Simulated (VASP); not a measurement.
LaPPd3:

```xyz
20
Lattice="-4.5571 4.5571 4.5571 4.5571 -4.5571 4.5571 4.5571 4.5571 -4.5571" Properties=species:S:1:pos:R:3 pbc="T T T"
La    0.0000    0.0000    0.0000
La    4.5571    0.0000    0.0000
La    0.0000    4.5571    0.0000
La    0.0000    0.0000    4.5571
Pd    2.4612    2.4612    0.4283
Pd   -2.0958    2.0958    4.1287
Pd    2.0958    2.0958    4.9854
Pd    2.0958   -2.0958    4.1287
Pd    0.4283    2.4612    2.4612
Pd   -0.4283    2.4612    6.6529
Pd    4.9854    2.0958    2.0958
Pd    4.1287    2.0958   -2.0958
Pd    2.4612    0.4283    2.4612
Pd    2.0958    4.1287   -2.0958
Pd    2.0958    4.9854    2.0958
Pd    2.4612   -0.4283    6.6529
P     2.8264    2.8264    2.8264
P    -1.7307    1.7307    1.7307
P     1.7307    1.7307   -1.7307
P     1.7307   -1.7307    1.7307
```

- Program: VASP 6.6.1
- Task: relaxation of cell and atoms
- Functional: LDA
- Potentials or basis: VASP PAW LDA potentials, release 64 (La, Pd, P)
- Cutoff: 600 eV
- k mesh: 6 × 6 × 6
- Occupations: gaussian, width 0.1 eV
- Spin: no spin polarisation

At the start: pressure -8.8 GPa; volume 18.93 Å³/atom.

Where does the relaxation end?

Over 18 steps the energy falls by 37.1 meV/atom and the volume is 17.65 Å³/atom (-6.8 %); space group I-43m (No. 217, to 0.1 Å) before and after.

The path:
```
step  energy change (eV)  largest force (eV/Å)  pressure (GPa)  volume (Å³)
   1              0.0000                0.2864           -8.78       378.54
   2              0.6161                0.9306           15.94       324.54
   3             -0.7332                0.1434           -0.25       354.13
   4             -0.7335                0.1538           -0.04       353.65
   5             -0.7332                0.1679            0.16       353.16
   6             -0.7367                0.0706           -0.27       353.98
   7             -0.7368                0.0594           -0.34       354.09
   8             -0.7392                0.0441           -0.07       353.33
   9             -0.7396                0.0539            0.12       352.75
  10             -0.7408                0.0397            0.06       352.81
  11             -0.7417                0.0414           -0.01       352.91
  12             -0.7417                0.0416           -0.02       352.92
  13             -0.7420                0.0101            0.05       352.81
  14             -0.7420                0.0077            0.07       352.78
  15             -0.7420                0.0068           -0.08       353.14
  16             -0.7421                0.0075           -0.01       352.98
  17             -0.7421                0.0070           -0.01       352.96
  18             -0.7421                0.0033            0.00       352.95
```

Final structure:
```cif
data_structure
_symmetry_space_group_name_H-M 'P 1'
_symmetry_Int_Tables_number 1
_cell_length_a 7.7110
_cell_length_b 7.7110
_cell_length_c 7.7110
_cell_angle_alpha 109.471
_cell_angle_beta 109.471
_cell_angle_gamma 109.471
_cell_volume 352.95
loop_
_atom_site_label
_atom_site_type_symbol
_atom_site_fract_x
_atom_site_fract_y
_atom_site_fract_z
_atom_site_occupancy
La1 La 0.00000 0.00000 0.00000 1
La2 La 0.00000 0.50000 0.50000 1
La3 La 0.50000 0.00000 0.50000 1
La4 La 0.50000 0.50000 0.00000 1
Pd1 Pd 0.31867 0.31867 0.54157 1
Pd2 Pd 0.68133 0.22289 0.00000 1
Pd3 Pd 0.77711 0.77711 0.45843 1
Pd4 Pd 0.22289 0.68133 0.00000 1
Pd5 Pd 0.54157 0.31867 0.31867 1
Pd6 Pd 0.00000 0.68133 0.22289 1
Pd7 Pd 0.45843 0.77711 0.77711 1
Pd8 Pd 0.00000 0.22289 0.68133 1
Pd9 Pd 0.31867 0.54157 0.31867 1
Pd10 Pd 0.22289 0.00000 0.68133 1
Pd11 Pd 0.77711 0.45843 0.77711 1
Pd12 Pd 0.68133 0.00000 0.22289 1
P1 P 0.62268 0.62268 0.62268 1
P2 P 0.37732 0.00000 0.00000 1
P3 P 0.00000 0.00000 0.37732 1
P4 P 0.00000 0.37732 0.00000 1
```

Time and hardware: the LDA cell relaxation behind this (20 atoms in its input) took 68 min (wall time) on one NVIDIA H100 GPU, with one MPI rank of AMD EPYC 7R13 (Zen 3). The command was `mpirun -np 1 vasp_std > vasp.out`. The host and GPU were shared, so the time is rough.
